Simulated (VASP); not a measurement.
Hf2N:

```xyz
6
Lattice="5.3694 0.0676 -0.0101 0.0676 5.3410 -0.0219 -0.0062 -0.0134 3.2797" Properties=species:S:1:pos:R:3 pbc="T T T"
Hf    1.6597    1.7058   -0.0025
Hf    3.8867    3.8124   -0.0449
Hf    4.2606    1.1614    1.5765
Hf    1.1553    4.2932    1.6266
N     0.0143    0.0266   -0.0571
N     2.7255    2.7113    1.6933
```

Program: VASP 6.6.1. Alike in all runs: task single point; level r2SCAN; potentials or basis VASP PAW PBE potentials, release 64 (Hf_pv, N); no spin polarisation; cell as given; cutoff (eV) 520; smearing gaussian 0.1 eV.

Task: Order these runs on this cell by their pressure, lowest first.
A. k mesh 1 × 1 × 2
B. k mesh 2 × 2 × 4
C. k mesh 1 × 1 × 1

Result: B (-4.5 GPa), A (-1.4 GPa), C (6.5 GPa).

Caveats: all runs use coarse meshes; the PAW data sets were made with another functional, which shifts forces and pressure a little.

Timing: 3 timed runs behind this (r2SCAN single point; inputs of 6 atoms) took 29 to 97 s of wall time each, on one MPI rank of AMD EPYC 9R45 (Zen 5). Launch command of the longest: `mpirun -np 1 vasp_std > vasp.out`. The hosts were shared with other jobs.
